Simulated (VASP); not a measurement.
Here is a VASP 6.6.1 calculation.

Contents of INCAR:

```
PREC = Accurate
ENCUT = 500
EDIFF = 1E-6
ISMEAR = 0
SIGMA = 0.02
LREAL = F
LASPH = T
NELM = 120
ALGO = Normal
ISIF = 2
LWAVE = F
LCHARG = T
GGA = PE
LELF = T
LVHAR = T
NBANDS = 17
GGA_COMPAT = F
```

File KPOINTS:

```
Automatic mesh
0
Gamma
  8 8 8
```

Contents of POSCAR:

```
TePb
1.0
    0.0000000000      3.2849161319      3.2849161319
    3.2849161319      0.0000000000      3.2849161319
    3.2849161319      3.2849161319      0.0000000000
Pb Te
1 1
Direct
    0.0000000000      0.0000000000      0.0000000000
    0.5000000000      0.5000000000      0.5000000000
```

Potentials or basis: VASP PAW PBE potentials, release 64 (Pb_d, Te).

Command:

```console
$ cat potpaw_PBE.64/Pb_d/POTCAR potpaw_PBE.64/Te/POTCAR > POTCAR
$ mpirun -np 1 vasp_std > vasp.out
```

(1) Predict the band gap on the k mesh.

(2) Estimate the pressure.

Results:

(1) 0.83 eV.

(2) -0.1 GPa.

Caveat: spin-orbit coupling is left out, which moves the levels of the heavy elements.

Run time: the PBE single point behind this (2 atoms in its input) took 44 s on one MPI rank of Intel Xeon (Emerald Rapids). The host was shared, so the time is rough.
